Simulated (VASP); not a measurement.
# HfTe2 in VASP: notebook, part 2 of 2

VASP 6.6.1. The steps go on from the part before.

**5. Single point, PBE+D3(BJ)**

This run uses another cell than the first one.

Contents of INCAR:

```
ALGO = Normal ; DIPOL = 0.5 0.5 0.500
EDIFF = 1E-6 ; ENCUT = 400
GGA = PE ; GGA_COMPAT = F
IDIPOL = 3 ; ISIF = 2
ISMEAR = 0 ; IVDW = 12
LASPH = T ; LCHARG = T
LDIPOL = T ; LELF = T
LREAL = F ; LVACPOTAV = T
LVHAR = T ; LWAVE = F
NBANDS = 18 ; NELM = 120
NELMDL = -8 ; PREC = Accurate
SIGMA = 0.1
```

Contents of KPOINTS:

```
k-points
0
Gamma
  12 12 1
```

Contents of POSCAR:

```
HfTe2
1.0
    3.9050000000      0.0000000000      0.0000000000
   -1.9525000000      3.3818292018      0.0000000000
    0.0000000000      0.0000000000     32.0000000000
Hf Te
1 2
Direct
    0.0000000000      0.0000000000      0.5000000000
    0.3333333333      0.6666666667      0.5560937500
    0.6666666667      0.3333333333      0.4439062500
```

Potentials or basis: VASP PAW PBE potentials, release 64 (Hf_pv, Te).

Run with:

```bash
> cat potpaw_PBE.64/Hf_pv/POTCAR potpaw_PBE.64/Te/POTCAR > POTCAR
> mpirun -np 1 vasp_std > vasp.out
```

OUTCAR:

```text
EDIFF = 1E-6
   ENCUT = 400
   GGA = PE
   ISIF = 2
   ISMEAR = 0
   IVDW = 12
   LASPH = T
   LREAL = F
   NELM = 120
   NELMDL = -8
   PREC = Accurate
 IVDW          = 12

 ion  position               nearest neighbor table
   1  0.000  0.000  0.500-   2 2.88   3 2.88   3 2.88   2 2.88   3 2.88   2 2.88
   2  0.333  0.667  0.556-   1 2.88   1 2.88   1 2.88
   3  0.667  0.333  0.444-   1 2.88   1 2.88   1 2.88

  LATTYP: Found a hexagonal cell.
 ALAT       =     3.9050000000
 C/A-ratio  =     8.1946222791

  Lattice vectors:

 A1 = (   3.9050000000,   0.0000000000,   0.0000000000)
 A2 = (  -1.9525000000,   3.3818292018,   0.0000000000)
 A3 = (   0.0000000000,   0.0000000000,  32.0000000000)

Analysis of symmetry for initial positions (statically):
=====================================================================
 Subroutine PRICEL returns:
 Original cell was already a primitive cell.

 Routine SETGRP: Setting up the symmetry group for a
 hexagonal supercell.

 Subroutine GETGRP returns: Found 12 space group operations
 (whereof 12 operations were pure point group operations)
 out of a pool of 24 trial point group operations.

The static configuration has the point symmetry D_3d.

Analysis of symmetry for dynamics (positions and initial velocities):
=====================================================================
 Subroutine PRICEL returns:
 Original cell was already a primitive cell.

 Routine SETGRP: Setting up the symmetry group for a
 hexagonal supercell.

 Subroutine GETGRP returns: Found 12 space group operations
 (whereof 12 operations were pure point group operations)
 out of a pool of 24 trial point group operations.

The dynamic configuration has the point symmetry D_3d.

 Subroutine INISYM returns: Found 12 space group operations
 (whereof 12 operations are pure point group operations),
 and found     1 'primitive' translations

----------------------------------------------------------------------------------------

                                     Primitive cell

  volume of cell :     422.5934

  direct lattice vectors                    reciprocal lattice vectors
     3.905000000  0.000000000  0.000000000     0.256081946  0.147848981  0.000000000
    -1.952500000  3.381829202  0.000000000     0.000000000  0.295697961  0.000000000
     0.000000000  0.000000000 32.000000000     0.000000000  0.000000000  0.031250000

  length of vectors
     3.905000000  3.905000000 32.000000000     0.295697961  0.295697961  0.031250000

  position of ions in fractional coordinates (direct lattice)
     0.000000000  0.000000000  0.500000000
     0.333333333  0.666666667  0.556093750
     0.666666667  0.333333333  0.443906250

  ion indices of the primitive-cell ions
   primitive index   ion index
                 1           1
                 2           2
                 3           3

----------------------------------------------------------------------------------------

 KPOINTS: k-points

Automatic generation of k-mesh.
 Grid dimensions read from file:
 generate k-points for:   12   12    1

 Generating k-lattice:

  Cartesian coordinates                     Fractional coordinates (reciprocal lattice)
     0.021340162  0.012320748  0.000000000     0.083333333 -0.000000000  0.000000000
     0.000000000  0.024641497  0.000000000     0.000000000  0.083333333  0.000000000
     0.000000000  0.000000000  0.031250000     0.000000000  0.000000000  1.000000000

  Length of vectors
     0.024641497  0.024641497  0.031250000

  Shift w.r.t. Gamma in fractional coordinates (k-lattice)
     0.000000000  0.000000000  0.000000000

 Subroutine IBZKPT returns following result:
 ===========================================

 Found     19 irreducible k-points:

 Following reciprocal coordinates:
            Coordinates               Weight
  0.000000  0.000000  0.000000      1.000000
  0.083333  0.000000  0.000000      6.000000
  0.166667  0.000000  0.000000      6.000000
  0.250000  0.000000  0.000000      6.000000
  0.333333  0.000000  0.000000      6.000000
  0.416667 -0.000000  0.000000      6.000000
[... 11 lines left out ...]
  0.333333  0.250000  0.000000     12.000000
  0.333333  0.333333  0.000000      2.000000
   k-points           NKPTS =     19   k-points in BZ     NKDIM =     19   number of bands    NBANDS=     18
   number of dos      NEDOS =    301   number of ions     NIONS =      3
   total plane-waves  NPLWV = 164640
   dimension x,y,z NGX =    28 NGY =   28 NGZ =  210
   dimension x,y,z NGXF=    56 NGYF=   56 NGZF=  420
   ions per type =               1   2
   NGX,Y,Z   is equivalent  to a cutoff of  11.92, 11.92, 10.91 a.u.
   NGXF,Y,Z  is equivalent  to a cutoff of  23.84, 23.84, 21.82 a.u.
 SYSTEM =  unknown system
   PREC   = accura    normal or accurate (medium, high low for compatibility)
   ISTART =      0    job   : 0-new  1-cont  2-samecut
   ICHARG =      2    charge: 1-file 2-atom 10-const
   ISPIN  =      1    spin polarized calculation?
   LNONCOLLINEAR =      F non collinear calculations
   LSORBIT =      F    spin-orbit coupling
   LASPH  =      T    aspherical Exc in radial PAW
   ENCUT  =  400.0 eV  29.40 Ry    5.42 a.u.   6.37  6.37 52.18*2*pi/ulx,y,z
   NELM   =    120;   NELMIN=  2; NELMDL= -8     # of ELM steps
   EDIFF  = 0.1E-05   stopping-criterion for ELM
   LREAL  =      F    real-space projection
   EDIFFG = 0.1E-04   stopping-criterion for IOM
   NSW    =      0    number of steps for IOM
   IBRION =     -1    ionic relax: 0-MD 1-quasi-New 2-CG
   NFREE  =      0    steps in history (QN), initial steepest desc. (CG)
   ISIF   =      2    stress and relaxation
   ISYM   =      2    0-nonsym 1-usesym 2-fastsym
   POTIM  = 0.5000    time-step for ionic-motion
   TEBEG  =    0.0;   TEEND  =   0.0 temperature during run
   PSTRESS=    0.0 pullay stress
   NELECT =      22.0000    total number of electrons
   NUPDOWN=      -1.0000    fix difference up-down
   EMIN   =  10.00;   EMAX   =-10.00  energy-range for DOS
   EFERMI =   0.00;   METHOD = LEGACY
   ISMEAR =     0;   SIGMA  =   0.10  broadening in eV -4-tet -1-fermi 0-gaus
   EFERMI_NEDOS =   21; number of points for ismear=-14 and -15
   IALGO  =     38    algorithm
   IMIX   =      4    mixing-type and parameters
     AMIX     =   0.40;   BMIX     =  1.00
     AMIX_MAG =   1.60;   BMIX_MAG =  1.00
  volume/ion in A,a.u.               =     140.86       950.60
  Fermi-wavevector in a.u.,A,eV,Ry     =   0.611282  1.155155  5.084028  0.373665
  Thomas-Fermi vector in A             =   1.667150
   LORBIT       =      0    0 simple, 1 ext, 2 COOP (PROOUT), +10 PAW based schemes
   GGA     = PE    functional components
   LHFCALC =     F    Hartree Fock is set to
   AEXX    =    0.0000 exact exchange contribution
   IVDW    =    12    specifies the selected vdW correction
   LEPSILON=     F    determine dielectric tensor
   LRPA    =     F    only Hartree local field effects (RPA)
 non-spin polarized calculation
 Gauss-broadening in eV      SIGMA  =   0.10
  energy-cutoff  :      400.00
  volume of cell :      422.59
 maximum number of plane-waves:      7739
 NGX is ok and might be reduce to    28
   NGX = 13   NGY = 13   NGZ =105

 dipolmoment           0.000000      0.000000      0.000000 electrons x Angstroem

 number of electron      21.9999999 magnetization

 dipolmoment           0.000000      0.000000     -0.000000 electrons x Angstroem

 Free energy of the ion-electron system (eV)
  ---------------------------------------------------
  ext. energy  EPLUGINS =         0.00000000
  ---------------------------------------------------
  free energy    TOTEN  =       -18.65447786 eV

  energy without entropy =      -18.64927356  energy(sigma->0) =      -18.65187571

 E-fermi :  -2.5173     XC(G=0):  -2.3996

 val. band max:       -2.5473692839   @ k =   0.4167  -0.0000   0.0000
 cond. band min:      -2.4510724169   @ k =   0.0833   0.0000   0.0000
 fundamental gap:      0.0962968670
 Fermi energy:        -2.5173378473

 k-point     1 :       0.0000    0.0000    0.0000
  band No.  band energies     occupation
      1     -34.0265      2.00000
      2     -34.0265      2.00000
      3     -34.0178      2.00000
      4     -14.5661      2.00000
      5     -13.5841      2.00000
      6      -7.1215      2.00000
[... 376 lines left out ...]
      5     -12.9580      2.00000
      6      -6.7777      2.00000
[... 10 lines left out ...]
     17       2.1918      0.00000
     18       4.0836      0.00000

------------------------ aborting loop because EDIFF is reached ----------------------------------------

 Edisp (eV)   -0.91219

 E8    (eV) :    -0.4654

  FORCE on cell =-STRESS in cart. coord.  units (eV):
  Direction    XX          YY          ZZ          XY          YZ          ZX
  --------------------------------------------------------------------------------------
  -------------------------------------------------------------------------------------
  Total      -0.11709    -0.11709    -0.11081     0.00000    -0.00000     0.00000
  in kB      -0.44391    -0.44391    -0.42011     0.00000    -0.00000     0.00000
  external pressure =       -0.44 kB  Pullay stress =        0.00 kB

 VOLUME and BASIS-vectors are now :
 -----------------------------------------------------------------------------
  energy-cutoff  :      400.00
  volume of cell :      422.59
      direct lattice vectors                 reciprocal lattice vectors
     3.905000000  0.000000000  0.000000000     0.256081946  0.147848981  0.000000000
    -1.952500000  3.381829202  0.000000000     0.000000000  0.295697961  0.000000000
     0.000000000  0.000000000 32.000000000     0.000000000  0.000000000  0.031250000

 POSITION                                       TOTAL-FORCE (eV/Angst)
 -----------------------------------------------------------------------------------
      0.00000      0.00000     16.00000        -0.000000      0.000000      0.000000
     -0.00000      2.25455     17.79500         0.000000      0.000000     -0.025286
      1.95250      1.12728     14.20500        -0.000000     -0.000000      0.025286
 -----------------------------------------------------------------------------------
    total drift:                               -0.000000      0.000000     -0.000000

  FREE ENERGIE OF THE ION-ELECTRON SYSTEM (eV)
  ---------------------------------------------------
  free  energy   TOTEN  =       -19.5666685823 eV

  energy  without entropy=      -19.5614642846  energy(sigma->0) =      -19.56406643

 vacuum level on the upper side and lower side of the slab         2.173         2.173
```

It took 3.1 min on 1 thread of Intel Xeon 8481C, shared host; peak memory 0.48 GiB.

Results:

| Property | Result |
| --- | --- |
| Free energy | -19.5667 eV |
| Largest force | 0.025 eV/Å |
| Band gap on the k mesh | zero (bands 11 and 12 overlap by 0.54 eV) |
| Dispersion energy per atom | -0.304 eV |

Forces in eV/Å, atoms in the order of the input:
```
Hf   0.000  0.000  0.000
Te   0.000  0.000 -0.025
Te   0.000  0.000  0.025
```

Caveat: spin-orbit coupling is left out, which moves the levels of the heavy elements.

**6. Summary**

```csv
cell,gap on the mesh (eV),largest force (eV/Å)
"a = 4.009, b = 4.009, c = 32.000 Å, angles 90.0, 90.0, 120.0°, 3 atoms, atomic positions A",none,1.80
"a = 4.217, b = 4.217, c = 32.000 Å, angles 90.0, 90.0, 120.0°, 3 atoms, atomic positions A",none,2.14
"a = 4.113, b = 4.113, c = 32.000 Å, angles 90.0, 90.0, 120.0°, 3 atoms, atomic positions B",none,1.63
"a = 3.905, b = 3.905, c = 32.000 Å, angles 90.0, 90.0, 120.0°, 3 atoms, atomic positions C",none,0.03
```

Alike in all rows: task single point; level PBE+D3(BJ); potentials or basis VASP PAW PBE potentials, release 64 (Hf_pv, Te); no spin polarisation; k mesh 12 × 12 × 1; cutoff (eV) 400; smearing gaussian 0.1 eV.

Caveats: spin-orbit coupling is left out, which moves the levels of the heavy elements.

Total energies depend on the potentials used, so only differences within one code and one set of settings carry meaning.

The gap in the log of VASP goes by the Fermi energy; the results here count the filled bands.